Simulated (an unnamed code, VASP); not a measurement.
# Two plane-wave programs on TiO2

```
CELL_PARAMETERS angstrom
-1.89210 1.89210 4.75730
1.89210 -1.89210 4.75730
1.89210 1.89210 -4.75730
ATOMIC_POSITIONS crystal
Ti 0.75000 0.25000 0.50000
Ti 0.00000 0.00000 0.00000
O 0.79190 0.79190 0.00000
O 0.54190 0.04190 0.50000
O 0.95810 0.45810 0.50000
O 0.20810 0.20810 0.00000
```

Alike in both runs: task relaxation of cell and atoms; functional PBEsol; k mesh 10 × 10 × 10; occupations fermi-dirac, width 0.05 eV; no spin polarisation.

```csv
,VASP,unnamed code
version,VASP 6.6.1,unnamed code
potentials or method,"VASP PAW PBE potentials, release 64 (Ti_sv, O)",unnamed-code PAW
plane-wave cutoff (eV),600,420
valence electrons in the cell,48,48
```

The unnamed code gave:

```
gap on the k mesh at the Fermi level, each at its own relaxed structure (eV)  : 2.12
relaxed volume (Å³/atom)                                                      : 11.31
relaxed length of the cell vector where the two differ most in proportion (Å) : 5.469
```

Q: Which values does VASP return?

A: gap on the k mesh at the Fermi level, each at its own relaxed structure (eV): 2.10; relaxed volume (Å³/atom): 11.34; relaxed length of the cell vector where the two differ most in proportion (Å): 5.478.

VASP's potentials were made for PBE, not for PBEsol.

Noted on the unnamed code's run: the plane-wave basis is chosen anew once the cell has moved, so the energies of steps on either side of that aren't comparable.

Cost of the runs:

|  | VASP | unnamed code |
| --- | --- | --- |
| wall time | not given | 101 s |
| run on | 1 core | 1 thread |
| processor | Intel Xeon 8259CL | Intel Xeon at 2.3 GHz |
| launch command | `mpirun -np 1 vasp_std > vasp.out` | `dft run input.yaml --threads 1 --pin off --max-ram 3584MiB --backend cpu --events-out ev --progress --plain --runs-dir out` |

Each run was timed once on a host shared with other jobs, which can slow it. The unnamed code's time covers its whole relaxation, of 8 steps. The unnamed code was a development build.
